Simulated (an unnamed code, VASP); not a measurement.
One calculation of Sn4Se3, two programs

```xyz
14
Lattice="4.2760 0.0000 0.0000 0.0000 4.2760 0.0000 0.0000 0.0000 21.4272" Properties=species:S:1:pos:R:3 pbc="T T T"
Sn    2.1380    2.1380    0.0000
Sn    0.0000    0.0000    0.0000
Sn    2.1380    0.0000    6.0717
Sn    2.1380    0.0000   12.1851
Sn    2.1380    0.0000   18.2942
Sn    0.0000    2.1380    3.1330
Sn    0.0000    2.1380    9.2421
Sn    0.0000    2.1380   15.3555
Se    2.1380    0.0000    9.3311
Se    2.1380    0.0000    3.2798
Se    2.1380    0.0000   15.4409
Se    0.0000    2.1380    5.9863
Se    0.0000    2.1380   12.0961
Se    0.0000    2.1380   18.1474
```

Alike in both runs: functional PBE; k mesh 4 × 4 × 1; occupations gaussian, width 0.2 eV; no spin polarisation.

The unnamed code relaxed the structure, and its values are those at the end. VASP's run is a single point on that final structure, the one shown.

```csv
,VASP,unnamed code
version,VASP 6.6.1,unnamed code
potentials or method,"VASP PAW PBE potentials, release 64 (Sn_d, Se)","scalar-relativistic, plane waves, PAW"
plane-wave cutoff (eV),520,420
valence electrons in the cell,148,208
```

|  | VASP | unnamed code | unnamed code less VASP |
| --- | --- | --- | --- |
| gap on the k mesh at the Fermi level (eV) | none | none | - |
| pressure (GPa) | 0.1 | 0.1 | 0.00 |
| rms of the force components (eV/Å) | 0.022 | 0.025 | +0.0025 |

A gap of «none» marks a metal or a gap that the smearing closes. VASP's potentials hold 148 valence electrons a cell and the unnamed code's 208, so a difference there can come from the potentials and not from the codes.

The k mesh is coarse, so the values compare programs but aren't converged.

Time and hardware:

|  | unnamed code | VASP |
| --- | --- | --- |
| wall time | 5.6 min | not given |
| run on | 1 thread | 1 core |
| processor | Intel Xeon at 2.5 GHz (Skylake/Cascade Lake) | AMD EPYC 9R45 (Zen 5) |
| launch command | `dft run input.yaml --threads 1 --pin off --max-ram 2560MiB --backend cpu --events-out ev --progress --plain --runs-dir out` | `mpirun -np 1 vasp_std > vasp.out` |

Each run was timed once on a host shared with other jobs, which can slow it. The unnamed code's time covers its whole relaxation, of 7 steps. The unnamed code was a development build.
